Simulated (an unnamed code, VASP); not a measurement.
Ag: VASP beside the unnamed code

File POSCAR:

```
Ag
1.0
   -1.6103805100      1.6535326600      1.6181576800
    1.6593070500     -1.6605473000      1.6740988600
    1.6393304800      1.6894972700     -1.6251723200
Ag
1
Direct
    0.0000000000      0.0000000000      0.0000000000
```

INCAR.step1

```
SYSTEM = Ag
ALGO     = Normal         ! electronic algorithm
EDIFF    = 1E-5           ! SCF threshold, eV
ENCUT    = 520            ! plane-wave cutoff, eV
GGA      = PE             ! functional
GGA_COMPAT= .False.      
ISIF     = 2              ! what is computed and relaxed
ISMEAR   = -1             ! smearing method
KPAR     = 2            
LASPH    = .True.         ! aspherical terms in the spheres
LMAXMIX  = 4              ! l up to which the mixer works
LORBIT   = 11             ! projections on sites
LORBMOM  = .True.       
LREAL    = .False.        ! projectors in reciprocal space
LSORBIT  = .True.         ! spin-orbit coupling
LWAVE    = .True.         ! write WAVECAR
MAGMOM   = 0 0 0          ! initial moments
NBANDS   = 22             ! bands
NELM     = 150            ! most SCF steps
PREC     = Accurate       ! precision mode
SIGMA    = 0.05           ! smearing width, eV
```

The input INCAR.step2:

```
SYSTEM = Ag
AEXX     = 0.25           ! exact-exchange fraction
ALGO     = Normal         ! electronic algorithm
EDIFF    = 1E-6           ! SCF threshold, eV
ENCUT    = 520            ! plane-wave cutoff, eV
GGA      = PE             ! functional
GGA_COMPAT= .False.      
ISIF     = 2              ! what is computed and relaxed
ISMEAR   = -1             ! smearing method
ISTART   = 1            
KPAR     = 2            
LASPH    = .True.         ! aspherical terms in the spheres
LCHARG   = .True.         ! write CHGCAR
LHFCALC  = .True.         ! exact exchange
LMAXMIX  = 4              ! l up to which the mixer works
LORBIT   = 11             ! projections on sites
LORBMOM  = .True.       
LREAL    = .False.        ! projectors in reciprocal space
LSORBIT  = .True.         ! spin-orbit coupling
LVHAR    = .True.       
LWAVE    = .False.        ! write WAVECAR
MAGMOM   = 0 0 0          ! initial moments
NBANDS   = 22             ! bands
NELM     = 150            ! most SCF steps
PREC     = Accurate       ! precision mode
PRECFOCK = Normal       
SIGMA    = 0.05           ! smearing width, eV
```

Contents of KPOINTS:

```
k-points
0
Gamma
  5 5 5
  0 0 0
```

File input:

```
crystal:
  lattice:
    - [-1.61038051, 1.65353266, 1.61815768]
    - [1.65930705, -1.6605473, 1.67409886]
    - [1.63933048, 1.68949727, -1.62517232]
  atoms:
    - { symbol: Ag, position: [0.0, 0.0, 0.0] }
hamiltonian:
  xc: pbe0
  pseudopotentials: { kind: paw_fr }
magnetization:
  noncollinear: true
  spin_orbit: true
kpoints:
  mp_grid: { grid: [5, 5, 5] }
scf:
  occupations: { method: fermi_dirac, width: 0.05 }
output:
  forces: true
  stress: true
  eigenvalues: true
```

Change from the starting cell: cell sheared at random, sigma 0.01, atoms nudged by 0.01 Å.

Alike in both runs: task single point; functional PBE0; k mesh 5 × 5 × 5; occupations fermi-dirac, width 0.05 eV; non-collinear spin, spin-orbit coupling.

```csv
,VASP,unnamed code
version,VASP 6.6.1,unnamed code
potentials or method,"VASP PAW PBE potentials, release 64 (Ag)",unnamed-code PAW
plane-wave cutoff (eV),520,420
valence electrons in the cell,11,19
```

VASP gave:

```
pressure (GPa)                                                : -2.1
traceless stress, the component that is largest in VASP (GPa) : 8.21
```

Q: Which values does the unnamed code return?

A: Pressure (GPa): -2.0; traceless stress, the component that is largest in VASP (GPa): 8.23.

VASP's potentials hold 11 valence electrons a cell and the unnamed code's 19, so a difference there can come from the potentials and not from the codes.

The k mesh is coarse, so the values compare programs but aren't converged.

How long it took:

- unnamed code: 116 s of wall time on 1 NVIDIA H100 GPU, with 2 threads of an AMD EPYC 7R13 (Zen 3).

Each run was timed once on a shared host, so it is rough. A time includes anything else that the run computed. The unnamed code was a development build. These times show the scale of the cost.
